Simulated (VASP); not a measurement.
# Y3Nb (Pm-3m) in VASP: further runs

The runs below take Y3Nb through single point, relaxation of cell and atoms, with PBE.

All numbers are computed with VASP 6.6.1; they aren't measurements. Logs are shortened: lines on timing, memory, paths and dates and some standing lists are left out, and cuts for length are marked.

## (1) The cell of the first run

It takes space group Pm-3m (No. 221, cubic). The conventional cell has a = 4.544 Å, b = 4.544 Å, c = 4.544 Å, α = 90.00°, β = 90.00°, γ = 90.00°. Y (site symmetry 4/mmm) has 8 Y at 3.21 Å and 4 Nb at 3.21 Å within 4.2 Å. Within 4.2 Å of Nb (site symmetry m-3m) lie 12 Y at 3.21 Å.

## (2) Single point, PBE

INCAR

```
SYSTEM = Y3Nb
ALGO = Fast
EDIFF = 1E-6
ENCUT = 520
GGA = PE
ISIF = 2
ISMEAR = 0
LASPH = .True.
LCHARG = .False.
LREAL = .False.
LWAVE = .False.
NBANDS = 31
NELM = 100
PREC = Accurate
SIGMA = 0.1
```

KPOINTS

```
k-points
0
Gamma
  4 4 4
  0 0 0
```

POSCAR

```
Y3Nb
1.0
    4.5440979618      0.0000000000      0.0000000000
    0.0000000000      4.5440979618      0.0000000000
    0.0000000000      0.0000000000      4.5440979618
Y Nb
3 1
Direct
    0.0000000000      0.5000000000      0.5000000000
    0.5000000000      0.0000000000      0.5000000000
    0.5000000000      0.5000000000      0.0000000000
    0.0000000000      0.0000000000      0.0000000000
```

Potentials or basis: VASP PAW PBE potentials, release 64 (Y_sv, Nb_sv).

Command:

```bash
$ cat potpaw_PBE.64/Y_sv/POTCAR potpaw_PBE.64/Nb_sv/POTCAR > POTCAR
$ mpirun -np 1 vasp_std > vasp.out
```

OUTCAR:

```text
SYSTEM = Y3Nb
   EDIFF = 1E-6
   ENCUT = 520
   GGA = PE
   ISIF = 2
   ISMEAR = 0
   LASPH = .True.
   LREAL = .False.
   NELM = 100
   PREC = Accurate

 ion  position               nearest neighbor table
   1  0.000  0.500  0.500-   2 3.21   3 3.21   4 3.21   3 3.21   4 3.21   2 3.21   4 3.21   4 3.21
                             2 3.21   3 3.21   3 3.21   2 3.21
   2  0.500  0.000  0.500-   1 3.21   3 3.21   4 3.21   3 3.21   4 3.21   1 3.21   3 3.21   3 3.21
                             1 3.21   4 3.21   4 3.21   1 3.21
   3  0.500  0.500  0.000-   1 3.21   2 3.21   4 3.21   1 3.21   2 3.21   2 3.21   4 3.21   2 3.21
                             1 3.21   4 3.21   1 3.21   4 3.21
   4  0.000  0.000  0.000-   1 3.21   2 3.21   3 3.21   1 3.21   2 3.21   1 3.21   3 3.21   1 3.21
                             2 3.21   3 3.21   2 3.21   3 3.21

  LATTYP: Found a simple cubic cell.
 ALAT       =     4.5440979618

  Lattice vectors:

 A1 = (   4.5440979618,   0.0000000000,   0.0000000000)
 A2 = (   0.0000000000,   4.5440979618,   0.0000000000)
 A3 = (   0.0000000000,   0.0000000000,   4.5440979618)

Analysis of symmetry for initial positions (statically):
=====================================================================
 Subroutine PRICEL returns:
 Original cell was already a primitive cell.

 Routine SETGRP: Setting up the symmetry group for a
 simple cubic supercell.

 Subroutine GETGRP returns: Found 48 space group operations
 (whereof 48 operations were pure point group operations)
 out of a pool of 48 trial point group operations.

The static configuration has the point symmetry O_h .

Analysis of symmetry for dynamics (positions and initial velocities):
=====================================================================
 Subroutine PRICEL returns:
 Original cell was already a primitive cell.

 Routine SETGRP: Setting up the symmetry group for a
 simple cubic supercell.

 Subroutine GETGRP returns: Found 48 space group operations
 (whereof 48 operations were pure point group operations)
 out of a pool of 48 trial point group operations.

The dynamic configuration has the point symmetry O_h .

 Subroutine INISYM returns: Found 48 space group operations
 (whereof 48 operations are pure point group operations),
 and found     1 'primitive' translations

----------------------------------------------------------------------------------------

                                     Primitive cell

  volume of cell :      93.8303

  direct lattice vectors                    reciprocal lattice vectors
     4.544097962  0.000000000  0.000000000     0.220065678  0.000000000  0.000000000
     0.000000000  4.544097962  0.000000000     0.000000000  0.220065678  0.000000000
     0.000000000  0.000000000  4.544097962     0.000000000  0.000000000  0.220065678

  length of vectors
     4.544097962  4.544097962  4.544097962     0.220065678  0.220065678  0.220065678

  position of ions in fractional coordinates (direct lattice)
     0.000000000  0.500000000  0.500000000
     0.500000000  0.000000000  0.500000000
     0.500000000  0.500000000  0.000000000
     0.000000000  0.000000000  0.000000000

  ion indices of the primitive-cell ions
   primitive index   ion index
                 1           1
                 2           2
                 3           3
                 4           4

----------------------------------------------------------------------------------------

 KPOINTS: k-points

Automatic generation of k-mesh.
 Grid dimensions read from file:
 generate k-points for:    4    4    4

 Generating k-lattice:

  Cartesian coordinates                     Fractional coordinates (reciprocal lattice)
     0.055016420  0.000000000  0.000000000     0.250000000  0.000000000  0.000000000
     0.000000000  0.055016420  0.000000000     0.000000000  0.250000000  0.000000000
     0.000000000  0.000000000  0.055016420     0.000000000  0.000000000  0.250000000

  Length of vectors
     0.055016420  0.055016420  0.055016420

  Shift w.r.t. Gamma in fractional coordinates (k-lattice)
     0.000000000  0.000000000  0.000000000

 Subroutine IBZKPT returns following result:
 ===========================================

 Found     10 irreducible k-points:

 Following reciprocal coordinates:
            Coordinates               Weight
  0.000000  0.000000  0.000000      1.000000
  0.250000  0.000000  0.000000      6.000000
  0.500000  0.000000  0.000000      3.000000
  0.250000  0.250000  0.000000     12.000000
  0.500000  0.250000  0.000000     12.000000
  0.500000  0.500000  0.000000      3.000000
  0.250000  0.250000  0.250000      8.000000
  0.500000  0.250000  0.250000     12.000000
  0.500000  0.500000  0.250000      6.000000
  0.500000  0.500000  0.500000      1.000000
   k-points           NKPTS =     10   k-points in BZ     NKDIM =     10   number of bands    NBANDS=     31
   number of dos      NEDOS =    301   number of ions     NIONS =      4
   total plane-waves  NPLWV =  46656
   dimension x,y,z NGX =    36 NGY =   36 NGZ =   36
   dimension x,y,z NGXF=    72 NGYF=   72 NGZF=   72
   ions per type =               3   1
   NGX,Y,Z   is equivalent  to a cutoff of  13.17, 13.17, 13.17 a.u.
   NGXF,Y,Z  is equivalent  to a cutoff of  26.34, 26.34, 26.34 a.u.
 SYSTEM =  Y3Nb
   PREC   = accura    normal or accurate (medium, high low for compatibility)
   ISTART =      0    job   : 0-new  1-cont  2-samecut
   ICHARG =      2    charge: 1-file 2-atom 10-const
   ISPIN  =      1    spin polarized calculation?
   LNONCOLLINEAR =      F non collinear calculations
   LSORBIT =      F    spin-orbit coupling
   LASPH  =      T    aspherical Exc in radial PAW
   ENCUT  =  520.0 eV  38.22 Ry    6.18 a.u.   8.45  8.45  8.45*2*pi/ulx,y,z
   NELM   =    100;   NELMIN=  2; NELMDL= -5     # of ELM steps
   EDIFF  = 0.1E-05   stopping-criterion for ELM
   LREAL  =      F    real-space projection
   EDIFFG = 0.1E-04   stopping-criterion for IOM
   NSW    =      0    number of steps for IOM
   IBRION =     -1    ionic relax: 0-MD 1-quasi-New 2-CG
   NFREE  =      0    steps in history (QN), initial steepest desc. (CG)
   ISIF   =      2    stress and relaxation
   ISYM   =      2    0-nonsym 1-usesym 2-fastsym
   POTIM  = 0.5000    time-step for ionic-motion
   TEBEG  =    0.0;   TEEND  =   0.0 temperature during run
   PSTRESS=    0.0 pullay stress
   NELECT =      46.0000    total number of electrons
   NUPDOWN=      -1.0000    fix difference up-down
   EMIN   =  10.00;   EMAX   =-10.00  energy-range for DOS
   EFERMI =   0.00;   METHOD = LEGACY
   ISMEAR =     0;   SIGMA  =   0.10  broadening in eV -4-tet -1-fermi 0-gaus
   EFERMI_NEDOS =   21; number of points for ismear=-14 and -15
   IALGO  =     68    algorithm
   IMIX   =      4    mixing-type and parameters
     AMIX     =   0.40;   BMIX     =  1.00
     AMIX_MAG =   1.60;   BMIX_MAG =  1.00
  volume/ion in A,a.u.               =      23.46       158.30
  Fermi-wavevector in a.u.,A,eV,Ry     =   1.290862  2.439375 22.671718  1.666324
  Thomas-Fermi vector in A             =   2.422667
   LORBIT       =      0    0 simple, 1 ext, 2 COOP (PROOUT), +10 PAW based schemes
   GGA     = PE    functional components
   LHFCALC =     F    Hartree Fock is set to
   AEXX    =    0.0000 exact exchange contribution
   IVDW    =     0    specifies the selected vdW correction
   LEPSILON=     F    determine dielectric tensor
   LRPA    =     F    only Hartree local field effects (RPA)
 non-spin polarized calculation
 RMM-DIIS sequential band-by-band and
 Gauss-broadening in eV      SIGMA  =   0.10
  energy-cutoff  :      520.00
  volume of cell :       93.83
 maximum number of plane-waves:      2560
 NGX is ok and might be reduce to    36

 number of electron      46.0000003 magnetization

 Free energy of the ion-electron system (eV)
  ---------------------------------------------------
  ext. energy  EPLUGINS =         0.00000000
  ---------------------------------------------------
  free energy    TOTEN  =       -27.88019173 eV

  energy without entropy =      -27.86745178  energy(sigma->0) =      -27.87382176

 E-fermi :   5.7377     XC(G=0): -10.8990

 val. band max:        5.7068033693   @ k =   0.5000   0.5000   0.2500
 cond. band min:       5.7875437870   @ k =   0.5000   0.5000   0.0000
 fundamental gap:      0.0807404178
 Fermi energy:         5.7377433749

 k-point     1 :       0.0000    0.0000    0.0000
  band No.  band energies     occupation
      1     -48.7220      2.00000
      2     -36.3695      2.00000
      3     -36.1224      2.00000
      4     -36.1224      2.00000
      5     -24.8143      2.00000
      6     -24.8143      2.00000
[... 23 lines left out ...]
     30       9.5194      0.00000
     31       9.5194      0.00000

 k-point     2 :       0.2500    0.0000    0.0000
  band No.  band energies     occupation
      1     -48.7218      2.00000
      2     -36.3388      2.00000
      3     -36.1543      2.00000
      4     -36.1219      2.00000
      5     -24.8129      2.00000
      6     -24.8127      2.00000
[... 23 lines left out ...]
     30       8.9313      0.00000
     31       9.6385      0.00000

 k-point     3 :       0.5000    0.0000    0.0000
  band No.  band energies     occupation
      1     -48.7217      2.00000
      2     -36.2892      2.00000
      3     -36.2051      2.00000
      4     -36.1214      2.00000
      5     -24.8115      2.00000
      6     -24.8111      2.00000
[... 23 lines left out ...]
     30       8.5982      0.00000
     31       8.5997      0.00000

 k-point     4 :       0.2500    0.2500    0.0000
  band No.  band energies     occupation
      1     -48.7217      2.00000
      2     -36.3112      2.00000
      3     -36.1638      2.00000
      4     -36.1399      2.00000
      5     -24.8158      2.00000
      6     -24.8114      2.00000
[... 159 lines left out ...]
     30       7.7051      0.00000
     31       7.9434      0.00000

 k-point     9 :       0.5000    0.5000    0.2500
  band No.  band energies     occupation
      1     -48.7213      2.00000
      2     -36.2038      2.00000
      3     -36.2038      2.00000
      4     -36.2038      2.00000
      5     -24.8208      2.00000
      6     -24.8208      2.00000
[... 23 lines left out ...]
     30       7.7880      0.00000
     31       7.7985      0.00000

 k-point    10 :       0.5000    0.5000    0.5000
  band No.  band energies     occupation
      1     -48.7212      2.00000
      2     -36.2030      2.00000
      3     -36.2030      2.00000
      4     -36.2030      2.00000
      5     -24.8241      2.00000
      6     -24.8241      2.00000
[... 23 lines left out ...]
     30       7.6566      0.00000
     31       7.6630      0.00000

------------------------ aborting loop because EDIFF is reached ----------------------------------------

  FORCE on cell =-STRESS in cart. coord.  units (eV):
  Direction    XX          YY          ZZ          XY          YZ          ZX
  --------------------------------------------------------------------------------------
  -------------------------------------------------------------------------------------
  Total        6.4091384      6.4091384      6.4091384      0.0000000      0.0000000     -0.0000000
  in kB      109.4377548    109.4377548    109.4377548      0.0000000      0.0000000     -0.0000000
  external PRESSURE =     109.4377548 kB  Pullay stress =       0.0000000 kB

 VOLUME and BASIS-vectors are now :
 -----------------------------------------------------------------------------
  energy-cutoff  :      520.00
  volume of cell :       93.83
      direct lattice vectors                 reciprocal lattice vectors
     4.544097962  0.000000000  0.000000000     0.220065678  0.000000000  0.000000000
     0.000000000  4.544097962  0.000000000     0.000000000  0.220065678  0.000000000
     0.000000000  0.000000000  4.544097962     0.000000000  0.000000000  0.220065678

 POSITION                                       TOTAL-FORCE (eV/Angst)
 -----------------------------------------------------------------------------------
      0.00000      2.27205      2.27205         0.000000      0.000000      0.000000
      2.27205      0.00000      2.27205         0.000000      0.000000      0.000000
      2.27205      2.27205      0.00000         0.000000      0.000000      0.000000
      0.00000      0.00000      0.00000         0.000000      0.000000      0.000000
 -----------------------------------------------------------------------------------
    total drift:                                0.000000      0.000000      0.000000

  FREE ENERGIE OF THE ION-ELECTRON SYSTEM (eV)
  ---------------------------------------------------
  free  energy   TOTEN  =       -27.8801917338 eV

  energy  without entropy=      -27.8674517787  energy(sigma->0) =      -27.87382176
```

Wall time 2.9 min (1 thread of Intel Xeon 8259CL, shared host); peak memory 0.23 GiB.

What came out:

```
Free energy            : -27.8802 eV
Pressure               : 10.9 GPa
Band gap on the k mesh : zero (bands 23 and 24 overlap by 1.43 eV)
```

Levels at points of the mesh, in eV from the Fermi level:
| k point | band 21 | band 22 | band 23 | band 24 | band 25 | band 26 |
| --- | --- | --- | --- | --- | --- | --- |
| (0.00, 0.00, 0.00) | -1.90 | -1.90 | -1.90 | 1.48 | 1.48 | 1.48 |
| (0.50, 0.00, 0.00) | -0.92 | -0.21 | -0.21 | -0.19 | 0.27 | 0.27 |
| (0.50, 0.50, 0.00) | -0.35 | -0.27 | -0.27 | 0.05 | 0.06 | 0.50 |
| (0.50, 0.50, 0.50) | 0.52 | 0.52 | 1.13 | 1.13 | 1.14 | 1.56 |

Caveat: the cell stands under pressure.

## (3) Single point, PBE

This run uses another cell than the first one, of 27.34 Å³/atom.

INCAR

```
SYSTEM = Y3Nb
PREC = Accurate
ENCUT = 520
EDIFF = 1E-6
ISMEAR = 0
SIGMA = 0.1
LREAL = .FALSE.
LASPH = .TRUE.
NELM = 100
ALGO = Fast
ISIF = 2
LWAVE = .FALSE.
LCHARG = .TRUE.
GGA = PE
LELF = .TRUE.
LVHAR = .TRUE.
NBANDS = 31
```

KPOINTS

```
regular mesh
0
G
  4 4 4
  0 0 0
```

POSCAR

```
Y3Nb
1.0
    4.7819131011      0.0000000000      0.0000000000
    0.0000000000      4.7819131011      0.0000000000
    0.0000000000      0.0000000000      4.7819131011
Y Nb
3 1
Direct
    0.0000000000      0.5000000000      0.5000000000
    0.5000000000      0.0000000000      0.5000000000
    0.5000000000      0.5000000000      0.0000000000
    0.0000000000      0.0000000000      0.0000000000
```

Potentials or basis: VASP PAW PBE potentials, release 64 (Y_sv, Nb_sv).

Command:

```bash
$ cat potpaw_PBE.64/Y_sv/POTCAR potpaw_PBE.64/Nb_sv/POTCAR > POTCAR
$ mpirun -np 1 vasp_std > vasp.out
```

Wall time 3.3 min (1 thread of Intel Xeon 8259CL, shared host); peak memory 0.23 GiB.

The run converged. Its results:

| Property | Result |
| --- | --- |
| Free energy | -28.3489 eV |
| Pressure | -0.1 GPa |
| Band gap on the k mesh | zero (bands 23 and 24 overlap by 1.23 eV) |

Levels at points of the mesh, in eV from the Fermi level:
| k point | band 20 | band 21 | band 22 | band 23 | band 24 | band 25 | band 26 | band 27 |
| --- | --- | --- | --- | --- | --- | --- | --- | --- |
| (0.00, 0.00, 0.00) | -2.21 | -1.45 | -1.45 | -1.45 | 1.39 | 1.39 | 1.39 | 2.69 |
| (0.50, 0.00, 0.00) | -1.08 | -0.63 | -0.23 | -0.23 | 0.04 | 0.23 | 0.23 | 0.77 |
| (0.50, 0.50, 0.00) | -1.52 | -0.24 | -0.24 | -0.18 | 0.09 | 0.15 | 0.43 | 0.65 |
| (0.50, 0.50, 0.50) | -2.28 | 0.55 | 0.55 | 0.98 | 0.98 | 0.98 | 1.09 | 1.09 |

## (4) Relaxation of cell and atoms, PBE

INCAR

```
  PREC = Accurate
  ENCUT = 600
  EDIFF = 1E-6
  ISMEAR = 0
  SIGMA = 0.1
  LREAL = False
  LASPH = True
  NELM = 80
  ALGO = Fast
  ISIF = 3
  LWAVE = False
  LCHARG = False
  GGA = PE
  IBRION = 2
  NSW = 90
  EDIFFG = -0.04
```

KPOINTS

```
Automatic mesh
0
Gamma
  4 4 4
```

POSCAR

```
Y3Nb
1.0
    4.5440979618      0.0000000000      0.0000000000
    0.0000000000      4.5440979618      0.0000000000
    0.0000000000      0.0000000000      4.5440979618
Y Nb
3 1
Direct
    0.0000000000      0.5000000000      0.5000000000
    0.5000000000      0.0000000000      0.5000000000
    0.5000000000      0.5000000000      0.0000000000
    0.0000000000      0.0000000000      0.0000000000
```

Command:

```bash
$ cat potpaw_PBE.64/Y_sv/POTCAR potpaw_PBE.64/Nb_sv/POTCAR > POTCAR
$ mpirun -np 1 vasp_std > vasp.out
```

Run time: 15 min. Hardware: 1 thread of Intel Xeon 8259CL, shared host; peak memory 0.24 GiB.

The run converged. Its results:

| Quantity | Value |
| --- | --- |
| Free energy | -28.3467 eV |
| Relaxed volume | 27.27 Å³/atom |
| Relaxed cell | a = 4.778 Å, b = 4.778 Å, c = 4.778 Å, α = 90.00°, β = 90.00°, γ = 90.00° |
| Space group after relaxing (to 0.1 Å) | Pm-3m (No. 221) |
| Energy gained by relaxing | 116.5 meV/atom |
| Ionic steps | 3 |
| Pressure after relaxing | 0.1 GPa |
| Band gap on the k mesh | zero (bands 23 and 24 overlap by 1.24 eV) |

Step by step:
```csv
step,energy change (eV),largest force (eV/Å),pressure (GPa),volume (Å³)
1,0.0000,0.0000,11.05,93.83
2,-0.3680,0.0000,-3.64,117.55
3,-0.4662,0.0000,0.09,109.07
```

Final structure:
```
Y Nb
1.0
     4.77794    0.00000    0.00000
     0.00000    4.77794    0.00000
     0.00000    0.00000    4.77794
Y Nb
3 1
Direct
  0.00000 0.50000 0.50000
  0.50000 0.00000 0.50000
  0.50000 0.50000 0.00000
  0.00000 0.00000 0.00000
```

Levels at points of the mesh, in eV from the Fermi level:
| k point | band 19 | band 20 | band 21 | band 22 | band 23 | band 24 | band 25 | band 26 | band 27 |
| --- | --- | --- | --- | --- | --- | --- | --- | --- | --- |
| (0.00, 0.00, 0.00) | -2.22 | -2.22 | -1.46 | -1.46 | -1.46 | 1.39 | 1.39 | 3.24 | 3.29 |
| (0.50, 0.00, 0.00) | -1.23 | -1.08 | -0.63 | -0.23 | -0.23 | 0.04 | 0.23 | 0.23 | 0.79 |
| (0.50, 0.50, 0.00) | -1.52 | -1.52 | -0.25 | -0.25 | -0.19 | 0.09 | 0.15 | 0.51 | 0.65 |
| (0.50, 0.50, 0.50) | -2.29 | -2.29 | 0.55 | 0.55 | 0.99 | 1.00 | 1.09 | 1.09 | 1.10 |

Caveat: the volume moved by over 15 % at a fixed basis, so the end points are rough.

## (5) The runs side by side

| task | cell | cutoff (eV) | gap on the mesh (eV) | pressure (GPa) |
| --- | --- | --- | --- | --- |
| single point | a = 4.544 Å, 4 atoms | 520 | none | 10.9 |
| single point | a = 4.782 Å, 4 atoms | 520 | none | -0.1 |
| relaxation of cell and atoms | relaxed from a = 4.544 Å, 4 atoms | 600 | none | 0.1 |

Alike in all rows: level PBE; potentials or basis VASP PAW PBE potentials, release 64 (Y_sv, Nb_sv); no spin polarisation; k mesh 4 × 4 × 4; smearing gaussian 0.1 eV.

Caveats: the cell stands under pressure (at least some runs); the volume moved by over 15 % at a fixed basis, so the end points are rough (at least some runs).

Absolute energies hang on the potentials; compare differences alone.

The gap in the log of VASP goes by the Fermi energy; the results here count the filled bands.